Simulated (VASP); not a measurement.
# B (P1) in VASP: a series of runs

The runs below take B through single point, relaxation of cell and atoms, with PBE.

Program: VASP 6.6.1. These are calculated values, not measurements. Logs are shortened: lines on timing, memory, paths and dates and some standing lists are left out, and cuts for length are marked.

### 1 The cell of the first run

The typed cell holds 12 atoms: a = 1.626 Å, b = 2.880 Å, c = 23.290 Å, α = 89.87°, β = 90.19°, γ = 90.00°.

### 2 Single point, PBE

Input file INCAR:

```
SYSTEM = B
ALGO = Normal ; EDIFF = 1E-6
ENCUT = 520 ; GGA = PE
ISIF = 2 ; ISMEAR = 0
LASPH = .TRUE. ; LCHARG = .FALSE.
LREAL = .FALSE. ; LWAVE = .FALSE.
NBANDS = 30 ; NELM = 100
PREC = Accurate ; SIGMA = 0.1
```

Input file KPOINTS:

```
k-points
0
G
  10 6 1
  0 0 0
```

Input file POSCAR:

```
B
1.0
    1.6259221315      0.0001545534      0.0124556403
   -0.0005043606      2.8801922313      0.0209940255
   -0.2554273032     -0.1176255425     23.2882796819
B
12
Direct
    0.8466019162      0.9700197151      0.9384466917
    0.3449703463      0.4707808855      0.9023868400
    0.3773423931      0.6092688686      0.2720958157
    0.8756503337      0.1107949890      0.2361091401
    0.5301834821      0.8041053379      0.5693256537
    0.0318331430      0.3032912371      0.6053443126
    0.8810439707      0.6937463065      0.3949516461
    0.3827060293      0.1924556095      0.4308867685
    0.0240658574     -0.1070662609      0.7642693798
    0.5224160992      0.3932394933      0.7281075598
   -0.1575713590      0.5292143432      0.0970596447
    0.3407577880      0.0301494754      0.0610165471
```

Potentials or basis: VASP PAW PBE potentials, release 64 (B).

Command:

```sh
cat potpaw_PBE.64/B/POTCAR > POTCAR
mpirun -np 1 vasp_std > vasp.out
```

OUTCAR:

```text
SYSTEM = B
   EDIFF = 1E-6
   ENCUT = 520
   GGA = PE
   ISIF = 2
   ISMEAR = 0
   LASPH = .TRUE.
   LREAL = .FALSE.
   NELM = 100
   PREC = Accurate

 ion  position               nearest neighbor table
   1  0.847  0.970  0.938-   2 1.85   2 1.85   2 1.85   2 1.86
   2  0.345  0.471  0.902-   1 1.85   1 1.85   1 1.85   1 1.86
   3  0.377  0.609  0.272-   4 1.85   4 1.85   4 1.86   4 1.86
   4  0.876  0.111  0.236-   3 1.85   3 1.85   3 1.86   3 1.86
   5  0.530  0.804  0.569-   6 1.85   6 1.85   6 1.85   6 1.85
   6  0.032  0.303  0.605-   5 1.85   5 1.85   5 1.85   5 1.85
   7  0.881  0.694  0.395-   8 1.85   8 1.85   8 1.85   8 1.85
   8  0.383  0.192  0.431-   7 1.85   7 1.85   7 1.85   7 1.85
   9  0.024  0.893  0.764-  10 1.86  10 1.86  10 1.86  10 1.86
  10  0.522  0.393  0.728-   9 1.86   9 1.86   9 1.86   9 1.86
  11  0.842  0.529  0.097-  12 1.85  12 1.85  12 1.86  12 1.86
  12  0.341  0.030  0.061-  11 1.85  11 1.85  11 1.86  11 1.86

  LATTYP: Found a triclinic cell.
 ALAT       =    23.2899774456
 B/A-ratio  =     0.0698141444
 C/A-ratio  =     0.1236698831
 COS(alpha) =     0.0000242169
 COS(beta)  =     0.0022399563
 COS(gamma) =     0.0033075420

  Lattice vectors:

 A1 = (   0.2554273032,   0.1176255425, -23.2882796819)
 A2 = (   1.6259221315,   0.0001545534,   0.0124556403)
 A3 = (   0.0005043606,  -2.8801922313,  -0.0209940255)

Analysis of symmetry for initial positions (statically):
=====================================================================
 Subroutine PRICEL returns:
 Original cell was already a primitive cell.

 Routine SETGRP: Setting up the symmetry group for a
 triclinic supercell.

 Subroutine GETGRP returns: Found  1 space group operations
 (whereof  1 operations were pure point group operations)
 out of a pool of  2 trial point group operations.

The static configuration has the point symmetry C_1 .

Analysis of symmetry for dynamics (positions and initial velocities):
=====================================================================
 Subroutine PRICEL returns:
 Original cell was already a primitive cell.

 Routine SETGRP: Setting up the symmetry group for a
 triclinic supercell.

 Subroutine GETGRP returns: Found  1 space group operations
 (whereof  1 operations were pure point group operations)
 out of a pool of  2 trial point group operations.

The dynamic configuration has the point symmetry C_1 .

 Subroutine INISYM returns: Found  1 space group operations
 (whereof  1 operations are pure point group operations),
 and found     1 'primitive' translations

----------------------------------------------------------------------------------------

                                     Primitive cell

  volume of cell :     109.0715

  direct lattice vectors                    reciprocal lattice vectors
     1.625922132  0.000154553  0.012455640     0.614983923  0.000058524  0.006745478
    -0.000504361  2.880192231  0.020994025    -0.000046432  0.347186261  0.001753075
    -0.255427303 -0.117625542 23.288279682    -0.000328880 -0.000313014  0.042934866

  length of vectors
     1.625969847  2.880268788 23.289977446     0.615020919  0.347190690  0.042937267

  position of ions in fractional coordinates (direct lattice)
     0.846601916  0.970019715  0.938446692
     0.344970346  0.470780885  0.902386840
     0.377342393  0.609268869  0.272095816
     0.875650334  0.110794989  0.236109140
     0.530183482  0.804105338  0.569325654
     0.031833143  0.303291237  0.605344313
     0.881043971  0.693746307  0.394951646
     0.382706029  0.192455610  0.430886769
     0.024065857  0.892933739  0.764269380
     0.522416099  0.393239493  0.728107560
     0.842428641  0.529214343  0.097059645
     0.340757788  0.030149475  0.061016547

  ion indices of the primitive-cell ions
   primitive index   ion index
                 1           1
                 2           2
                 3           3
                 4           4
                 5           5
                 6           6
                 7           7
                 8           8
                 9           9
                10          10
                11          11
                12          12

----------------------------------------------------------------------------------------

 KPOINTS: k-points

Automatic generation of k-mesh.
 Grid dimensions read from file:
 generate k-points for:   10    6    1

 Generating k-lattice:

  Cartesian coordinates                     Fractional coordinates (reciprocal lattice)
     0.061498392  0.000005852  0.000674548     0.100000000  0.000000000  0.000000000
    -0.000007739  0.057864377  0.000292179     0.000000000  0.166666667  0.000000000
    -0.000328880 -0.000313014  0.042934866     0.000000000 -0.000000000  1.000000000

  Length of vectors
     0.061502092  0.057865115  0.042937267

  Shift w.r.t. Gamma in fractional coordinates (k-lattice)
     0.000000000  0.000000000  0.000000000

 Subroutine IBZKPT returns following result:
 ===========================================

 Found     32 irreducible k-points:

 Following reciprocal coordinates:
            Coordinates               Weight
  0.000000  0.000000  0.000000      1.000000
  0.100000 -0.000000  0.000000      2.000000
  0.200000 -0.000000  0.000000      2.000000
  0.300000  0.000000 -0.000000      2.000000
  0.400000  0.000000  0.000000      2.000000
  0.500000  0.000000 -0.000000      1.000000
[... 16 lines left out ...]
 -0.400000  0.333333  0.000000      2.000000
 -0.300000  0.333333  0.000000      2.000000
 [... further k-points ...]
   k-points           NKPTS =     32   k-points in BZ     NKDIM =     32   number of bands    NBANDS=     30
   number of dos      NEDOS =    301   number of ions     NIONS =     12
   total plane-waves  NPLWV =  51840
   dimension x,y,z NGX =    12 NGY =   24 NGZ =  180
   dimension x,y,z NGXF=    24 NGYF=   48 NGZF=  360
   ions per type =              12
   NGX,Y,Z   is equivalent  to a cutoff of  12.27, 13.85, 12.85 a.u.
   NGXF,Y,Z  is equivalent  to a cutoff of  24.54, 27.71, 25.70 a.u.
 SYSTEM =  B
   PREC   = accura    normal or accurate (medium, high low for compatibility)
   ISTART =      0    job   : 0-new  1-cont  2-samecut
   ICHARG =      2    charge: 1-file 2-atom 10-const
   ISPIN  =      1    spin polarized calculation?
   LNONCOLLINEAR =      F non collinear calculations
   LSORBIT =      F    spin-orbit coupling
   LASPH  =      T    aspherical Exc in radial PAW
   ENCUT  =  520.0 eV  38.22 Ry    6.18 a.u.   3.02  5.36 43.30*2*pi/ulx,y,z
   NELM   =    100;   NELMIN=  2; NELMDL= -5     # of ELM steps
   EDIFF  = 0.1E-05   stopping-criterion for ELM
   LREAL  =      F    real-space projection
[... 7 lines left out ...]
   TEBEG  =    0.0;   TEEND  =   0.0 temperature during run
   PSTRESS=    0.0 pullay stress
   NELECT =      36.0000    total number of electrons
   NUPDOWN=      -1.0000    fix difference up-down
   EMIN   =  10.00;   EMAX   =-10.00  energy-range for DOS
   EFERMI =   0.00;   METHOD = LEGACY
   ISMEAR =     0;   SIGMA  =   0.10  broadening in eV -4-tet -1-fermi 0-gaus
   EFERMI_NEDOS =   21; number of points for ismear=-14 and -15
   IALGO  =     38    algorithm
   IMIX   =      4    mixing-type and parameters
     AMIX     =   0.40;   BMIX     =  1.00
     AMIX_MAG =   1.60;   BMIX_MAG =  1.00
  volume/ion in A,a.u.               =       9.09        61.34
  Fermi-wavevector in a.u.,A,eV,Ry     =   1.131372  2.137982 17.415482  1.280002
  Thomas-Fermi vector in A             =   2.268070
   LORBIT       =      0    0 simple, 1 ext, 2 COOP (PROOUT), +10 PAW based schemes
   GGA     = PE    functional components
   LHFCALC =     F    Hartree Fock is set to
   AEXX    =    0.0000 exact exchange contribution
   IVDW    =     0    specifies the selected vdW correction
   LEPSILON=     F    determine dielectric tensor
   LRPA    =     F    only Hartree local field effects (RPA)
 non-spin polarized calculation
 Gauss-broadening in eV      SIGMA  =   0.10
  energy-cutoff  :      520.00
  volume of cell :      109.07
 maximum number of plane-waves:      2990
   NGX =  7   NGY = 11   NGZ = 87

 number of electron      36.0000000 magnetization

 Free energy of the ion-electron system (eV)
  ---------------------------------------------------
  ext. energy  EPLUGINS =         0.00000000
  ---------------------------------------------------
  free energy    TOTEN  =       -74.90783318 eV

  energy without entropy =      -74.90486144  energy(sigma->0) =      -74.90634731

 E-fermi :   4.4937     XC(G=0): -10.2887

 val. band max:        4.4589902645   @ k =   0.3000   0.5000  -0.0000
 cond. band min:       4.7020225724   @ k =   0.3000   0.5000  -0.0000
 fundamental gap:      0.2430323079
 Fermi energy:         4.4936826664

 k-point     1 :       0.0000    0.0000    0.0000
  band No.  band energies     occupation
      1     -11.6982      2.00000
      2     -11.6504      2.00000
      3     -11.6382      2.00000
      4     -11.4730      2.00000
      5     -11.4657      2.00000
      6     -11.4067      2.00000
[... 22 lines left out ...]
     29       7.3890      0.00000
     30       7.3983      0.00000

 k-point     2 :       0.1000   -0.0000    0.0000
  band No.  band energies     occupation
      1     -11.2961      2.00000
      2     -11.2495      2.00000
      3     -11.2372      2.00000
      4     -11.0760      2.00000
      5     -11.0685      2.00000
      6     -11.0112      2.00000
[... 718 lines left out ...]
 k-point    24 :      -0.3000    0.3333    0.0000
  band No.  band energies     occupation
      1      -6.7115      2.00000
      2      -6.6781      2.00000
      3      -6.6645      2.00000
      4      -6.5446      2.00000
      5      -6.5356      2.00000
      6      -6.4946      2.00000
[... 22 lines left out ...]
     29      11.8446      0.00000
     30      11.8817      0.00000

 [... further k-points ...]

------------------------ aborting loop because EDIFF is reached ----------------------------------------

  FORCE on cell =-STRESS in cart. coord.  units (eV):
  Direction    XX          YY          ZZ          XY          YZ          ZX
  --------------------------------------------------------------------------------------
  -------------------------------------------------------------------------------------
  Total        0.0004888     -0.1271406     -0.1457083      0.0015224      0.0324217      0.0323972
  in kB        0.0071807     -1.8675992     -2.1403443      0.0223630      0.4762505      0.4758897
  external PRESSURE =      -1.3335876 kB  Pullay stress =       0.0000000 kB

 VOLUME and BASIS-vectors are now :
 -----------------------------------------------------------------------------
  energy-cutoff  :      520.00
  volume of cell :      109.07
      direct lattice vectors                 reciprocal lattice vectors
     1.625922132  0.000154553  0.012455640     0.614983923  0.000058524  0.006745478
    -0.000504361  2.880192231  0.020994025    -0.000046432  0.347186261  0.001753075
    -0.255427303 -0.117625542 23.288279682    -0.000328880 -0.000313014  0.042934866

 POSITION                                       TOTAL-FORCE (eV/Angst)
 -----------------------------------------------------------------------------------
      1.13631      2.68359     21.88572         0.000804     -0.000928     -0.014119
      0.33016      1.24985     21.02922        -0.000348      0.000185      0.008335
      0.54372      1.72286      6.35413         0.000013      0.024940      0.002681
      1.36337      0.29147      5.51181         0.000054     -0.023752     -0.002517
      0.71621      2.24909     13.28210        -0.000182     -0.004464      0.008793
     -0.10302      0.80234     14.10419         0.000233      0.005015     -0.006446
      1.33128      1.95180      9.22328        -0.000569     -0.015039     -0.005689
      0.51209      0.50369     10.04342        -0.000295      0.014606      0.005158
     -0.15654      2.48193     17.81757         0.000296     -0.005043     -0.026709
      0.66323      1.04704     16.97114        -0.000500      0.003526      0.023645
      1.34466      1.51295      2.28196         0.000473      0.004400     -0.005169
      0.53845      0.07971      1.42585         0.000022     -0.003447      0.012037
 -----------------------------------------------------------------------------------
    total drift:                               -0.000015     -0.000010      0.000095

  FREE ENERGIE OF THE ION-ELECTRON SYSTEM (eV)
  ---------------------------------------------------
  free  energy   TOTEN  =       -74.9078331760 eV

  energy  without entropy=      -74.9048614412  energy(sigma->0) =      -74.90634731
```

Wall time 2.7 min (1 thread of Intel Xeon 8259CL, shared host); peak memory 0.21 GiB.

What came out:

| Item | Value |
| --- | --- |
| Free energy | -74.9078 eV |
| Pressure | -0.1 GPa |
| Largest force | 0.027 eV/Å |
| Band gap on the k mesh | zero (bands 18 and 19 overlap by 9.58 eV) |

Forces on the atoms (eV/Å):
```
B    0.001 -0.001 -0.014
B    0.000  0.000  0.008
B    0.000  0.025  0.003
B    0.000 -0.024 -0.003
B    0.000 -0.004  0.009
B    0.000  0.005 -0.006
B   -0.001 -0.015 -0.006
B    0.000  0.015  0.005
B    0.000 -0.005 -0.027
B   -0.001  0.004  0.024
B    0.000  0.004 -0.005
B    0.000 -0.003  0.012
```

Levels at points of the mesh, in eV from the Fermi level:
| k point | band 14 | band 15 | band 16 | band 17 | band 18 | band 19 | band 20 | band 21 | band 22 | band 23 |
| --- | --- | --- | --- | --- | --- | --- | --- | --- | --- | --- |
| (0.00, 0.00, 0.00) | -5.50 | -5.48 | -5.45 | -5.42 | -5.41 | -2.48 | -1.31 | -1.30 | 0.84 | 0.86 |
| (0.50, 0.00, 0.00) | 5.13 | 5.30 | 5.51 | 5.54 | 5.56 | 5.94 | 5.96 | 6.07 | 6.62 | 6.91 |
| (0.00, 0.50, 0.00) | -5.21 | -5.15 | -4.26 | -4.22 | -3.92 | -3.85 | -3.53 | -3.47 | -2.59 | -2.44 |
| (0.50, 0.50, 0.00) | 3.35 | 3.36 | 3.36 | 3.37 | 3.37 | 3.39 | 3.39 | 3.41 | 3.41 | 3.42 |

Caveat: the k points lie up to 0.39 Å⁻¹ apart, too coarse for converged energies and pressures of a metal.

### 3 Single point, PBE

This run uses another cell than the first one, of 9.26 Å³/atom.

Input file INCAR:

```
SYSTEM = B
  PREC = Accurate
  ENCUT = 520
  EDIFF = 1E-7
  ISMEAR = 0
  SIGMA = 0.1
  LREAL = .False.
  LASPH = .True.
  NELM = 100
  ALGO = Normal
  ISIF = 2
  LWAVE = .False.
  LCHARG = .True.
  GGA = PE
  LELF = .True.
  LVHAR = .True.
  NBANDS = 30
```

Input file KPOINTS:

```
regular mesh
0
Gamma
  10 6 1
  0 0 0
```

Input file POSCAR:

```
B
1.0
    1.6337298289      0.0000000000      0.0000000000
   -0.0007785624      2.8591608714      0.0000000000
   -0.4389510147     -0.2902560962     23.8001274036
B
12
Direct
    0.5857623634      0.7843495887      0.9413717564
    0.0779977994      0.2793450809      0.9051015548
    0.4128893695      0.6390447379      0.2800541214
    0.9038390267      0.1365535005      0.2446428199
    0.5232382467      0.7120739647      0.5624390740
    0.0307933897      0.2146422194      0.5987963826
    0.8789232635      0.6143893686      0.3818208120
    0.3864098707      0.1163457051      0.4177076244
    0.0421803738      0.0700242091      0.7644598799
    0.5340139085      0.5655981053      0.7291780954
    0.0670652839      0.6857673382      0.1048526228
    0.5568871042      0.1818661818      0.0695752562
```

Potentials or basis: VASP PAW PBE potentials, release 64 (B).

Command:

```sh
cat potpaw_PBE.64/B/POTCAR > POTCAR
mpirun -np 1 vasp_std > vasp.out
```

It took 3.1 min on 1 thread of Intel Xeon 8259CL, shared host; peak memory 0.21 GiB.

The run converged. Its results:

```yaml
Free_energy: -74.7414 eV
Pressure: -0.8 GPa
Largest_force: 0.257 eV/Å
Band_gap_on_the_k_mesh: zero (bands 18 and 19 overlap by 9.37 eV)
```

Forces on the atoms (eV/Å):
```
B    0.032  0.041 -0.231
B   -0.031  0.000  0.255
B   -0.016  0.011 -0.007
B   -0.011 -0.021 -0.234
B   -0.035 -0.069  0.236
B    0.034  0.107 -0.181
B   -0.011 -0.015  0.103
B    0.037  0.030  0.146
B    0.021  0.014 -0.106
B   -0.021 -0.049  0.065
B   -0.011  0.033 -0.052
B    0.011 -0.083  0.005
```

Stress tensor (GPa, compression positive):
```
-4.80  0.02  0.32
 0.02  2.89 -0.14
 0.32 -0.14 -0.53
```

Levels at points of the mesh, in eV from the Fermi level:
```
           k point  band 14  band 15  band 16  band 17  band 18  band 19  band 20  band 21  band 22  band 23
(0.00, 0.00, 0.00)    -5.59    -5.43    -5.39    -5.19    -5.14    -2.64    -1.69    -1.29     0.21     0.70
(0.50, 0.00, 0.00)     4.51     4.85     5.12     5.35     5.52     5.70     5.83     6.36     6.51     6.54
(0.00, 0.50, 0.00)    -4.69    -4.51    -4.43    -4.23    -4.05    -3.85    -3.68    -3.56    -3.35    -3.05
(0.50, 0.50, 0.00)     2.82     2.86     2.92     3.17     3.18     3.22     3.22     3.32     3.33     3.36
```

Caveat: the k points lie up to 0.38 Å⁻¹ apart, too coarse for converged energies and pressures of a metal.

[end of part 1 of 2]

The gap in the log of VASP goes by the Fermi energy; the results here count the filled bands.